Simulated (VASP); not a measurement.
# Cl2O (antifluorite type) (Fm-3m) in VASP: notebook, part 2 of 2

VASP 6.6.1.

### 5 Single point, PBE

This run uses another cell than the first one, of 19.28 Å³/atom.

File INCAR:

```
SYSTEM = Cl2O
PREC = Accurate ; ENCUT = 520
EDIFF = 1E-6 ; ISMEAR = -1
SIGMA = 0.06122561905347299 ; LREAL = .False.
LASPH = .True. ; NELM = 100
ALGO = Normal ; ISIF = 2
LWAVE = .False. ; LCHARG = .False.
GGA = PE ; NBANDS = 17
```

File KPOINTS:

```
regular mesh
0
Gamma
  11 11 11
  0 0 0
```

File POSCAR:

```
Cl2O
1.0
    0.0000000000      3.0692285762      3.0692285762
    3.0692285762      0.0000000000      3.0692285762
    3.0692285762      3.0692285762      0.0000000000
Cl O
2 1
Direct
    0.2500000000      0.2500000000      0.2500000000
    0.7500000000      0.7500000000      0.7500000000
    0.0000000000      0.0000000000      0.0000000000
```

Potentials or basis: VASP PAW PBE potentials, release 64 (Cl, O).

Command:

```console
> cat potpaw_PBE.64/Cl/POTCAR potpaw_PBE.64/O/POTCAR > POTCAR
> mpirun -np 1 vasp_std > vasp.out
```

OUTCAR:

```text
SYSTEM = Cl2O
   PREC = Accurate
   ENCUT = 520
   EDIFF = 1E-6
   ISMEAR = -1
   LREAL = .False.
   LASPH = .True.
   NELM = 100
   ISIF = 2
   GGA = PE

 ion  position               nearest neighbor table
   1  0.250  0.250  0.250-
   2  0.750  0.750  0.750-
   3  0.000  0.000  0.000-

  LATTYP: Found a face centered cubic cell.
 ALAT       =     6.1384571524

  Lattice vectors:

 A1 = (   0.0000000000,   3.0692285762,   3.0692285762)
 A2 = (   3.0692285762,   0.0000000000,   3.0692285762)
 A3 = (   3.0692285762,   3.0692285762,   0.0000000000)

Analysis of symmetry for initial positions (statically):
=====================================================================
 Subroutine PRICEL returns:
 Original cell was already a primitive cell.

 Routine SETGRP: Setting up the symmetry group for a
 face centered cubic supercell.

 Subroutine GETGRP returns: Found 48 space group operations
 (whereof 48 operations were pure point group operations)
 out of a pool of 48 trial point group operations.

The static configuration has the point symmetry O_h .

Analysis of symmetry for dynamics (positions and initial velocities):
=====================================================================
 Subroutine PRICEL returns:
 Original cell was already a primitive cell.

 Routine SETGRP: Setting up the symmetry group for a
 face centered cubic supercell.

 Subroutine GETGRP returns: Found 48 space group operations
 (whereof 48 operations were pure point group operations)
 out of a pool of 48 trial point group operations.

The dynamic configuration has the point symmetry O_h .

 Subroutine INISYM returns: Found 48 space group operations
 (whereof 48 operations are pure point group operations),
[... 105 lines left out ...]
   ISYM   =      2    0-nonsym 1-usesym 2-fastsym
   POTIM  = 0.5000    time-step for ionic-motion
   TEBEG  =    0.0;   TEEND  =   0.0 temperature during run
   PSTRESS=    0.0 pullay stress
   NELECT =      20.0000    total number of electrons
   NUPDOWN=      -1.0000    fix difference up-down
   EMIN   =  10.00;   EMAX   =-10.00  energy-range for DOS
   EFERMI =   0.00;   METHOD = LEGACY
   ISMEAR =    -1;   SIGMA  =   0.06  broadening in eV -4-tet -1-fermi 0-gaus
   EFERMI_NEDOS =   21; number of points for ismear=-14 and -15
   IALGO  =     38    algorithm
   IMIX   =      4    mixing-type and parameters
     AMIX     =   0.40;   BMIX     =  1.00
     AMIX_MAG =   1.60;   BMIX_MAG =  1.00
  volume/ion in A,a.u.               =      19.28       130.07
  Fermi-wavevector in a.u.,A,eV,Ry     =   1.149156  2.171590 17.967298  1.320559
  Thomas-Fermi vector in A             =   2.285827
   LORBIT       =      0    0 simple, 1 ext, 2 COOP (PROOUT), +10 PAW based schemes
   GGA     = PE    functional components
   LHFCALC =     F    Hartree Fock is set to
   AEXX    =    0.0000 exact exchange contribution
   IVDW    =     0    specifies the selected vdW correction
   LEPSILON=     F    determine dielectric tensor
   LRPA    =     F    only Hartree local field effects (RPA)
 non-spin polarized calculation
  energy-cutoff  :      520.00
  volume of cell :       57.83
 maximum number of plane-waves:      1576
   NGX = 17   NGY = 17   NGZ = 17

 number of electron      20.0000004 magnetization

 Free energy of the ion-electron system (eV)
  ---------------------------------------------------
  ext. energy  EPLUGINS =         0.00000000
  ---------------------------------------------------
  free energy    TOTEN  =        -3.96058672 eV

  energy without entropy =       -3.85964083  energy(sigma->0) =       -3.91011378

 E-fermi :   0.7563     XC(G=0):  -9.1400

 val. band max:        0.7554787484   @ k =  -0.2727   0.4545   0.1818
 cond. band min:       0.7588022059   @ k =  -0.2727   0.3636   0.0909
 fundamental gap:      0.0033234575
 Fermi energy:         0.7562858328

 k-point     1 :       0.0000    0.0000    0.0000
  band No.  band energies     occupation
      1     -16.2665      2.00000
      2     -13.2689      2.00000
      3     -12.3476      2.00000
      4      -1.8977      2.00000
      5      -1.8977      2.00000
      6      -1.8977      2.00000
[... 457 lines left out ...]
      4      -2.8417      2.00000
      5      -2.3601      2.00000
      6      -2.0902      2.00000
[... 9 lines left out ...]
     16      13.1336      0.00000
     17      13.2186      0.00000

 [... further k-points ...]
[... 5 lines left out ...]
  --------------------------------------------------------------------------------------
  -------------------------------------------------------------------------------------
  Total       -0.8070578     -0.8070578     -0.8070578     -0.0000000      0.0000000      0.0000000
  in kB      -22.3613242    -22.3613242    -22.3613242     -0.0000000      0.0000000      0.0000000
  external PRESSURE =     -22.3613242 kB  Pullay stress =       0.0000000 kB

 VOLUME and BASIS-vectors are now :
 -----------------------------------------------------------------------------
  energy-cutoff  :      520.00
  volume of cell :       57.83
      direct lattice vectors                 reciprocal lattice vectors
     0.000000000  3.069228576  3.069228576    -0.162907385  0.162907385  0.162907385
     3.069228576  0.000000000  3.069228576     0.162907385 -0.162907385  0.162907385
     3.069228576  3.069228576  0.000000000     0.162907385  0.162907385 -0.162907385

 POSITION                                       TOTAL-FORCE (eV/Angst)
 -----------------------------------------------------------------------------------
      1.53461      1.53461      1.53461         0.000000      0.000000      0.000000
      4.60384      4.60384      4.60384        -0.000000     -0.000000     -0.000000
      0.00000      0.00000      0.00000         0.000000      0.000000     -0.000000
 -----------------------------------------------------------------------------------
    total drift:                                0.000000     -0.000000      0.000000

  FREE ENERGIE OF THE ION-ELECTRON SYSTEM (eV)
  ---------------------------------------------------
  free  energy   TOTEN  =        -3.9605867218 eV

  energy  without entropy=       -3.8596408318  energy(sigma->0) =       -3.91011378
```

stdout:

```text
POSCAR found type information on POSCAR ClO
 POSCAR found :  2 types and       3 ions
 scaLAPACK will be used
 LDA part: xc-table for (Slater+PW92), standard interpolation
 POSCAR, INCAR and KPOINTS ok, starting setup
 FFT: planning ... GRIDC
 FFT: planning ... GRID_SOFT
 FFT: planning ... GRID
 WAVECAR not read
 entering main loop
```

Run time: 54 s. Hardware: 1 thread of Intel Xeon Platinum 8488C (Sapphire Rapids), shared host; peak memory 0.18 GiB.

What came out:

* Free energy: -3.9606 eV
* Pressure: -2.2 GPa
* Band gap on the k mesh: zero (bands 10 and 11 overlap by 0.27 eV)

### 6 Overview

| cell | gap on the mesh (eV) | pressure (GPa) |
| --- | --- | --- |
| a = 4.257 Å, angles 60.0°, 3 atoms | none | -0.1 |
| a = 4.285 Å, angles 60.0°, 3 atoms | none | -0.9 |
| a = 4.313 Å, angles 60.0°, 3 atoms | none | -1.6 |
| a = 4.341 Å, angles 60.0°, 3 atoms | none | -2.2 |

Alike in all rows: task single point; level PBE; potentials or basis VASP PAW PBE potentials, release 64 (Cl, O); no spin polarisation; k mesh 11 × 11 × 11; cutoff (eV) 520; smearing fermi-dirac 0.0612256 eV.

Absolute energies hang on the potentials; compare differences alone.
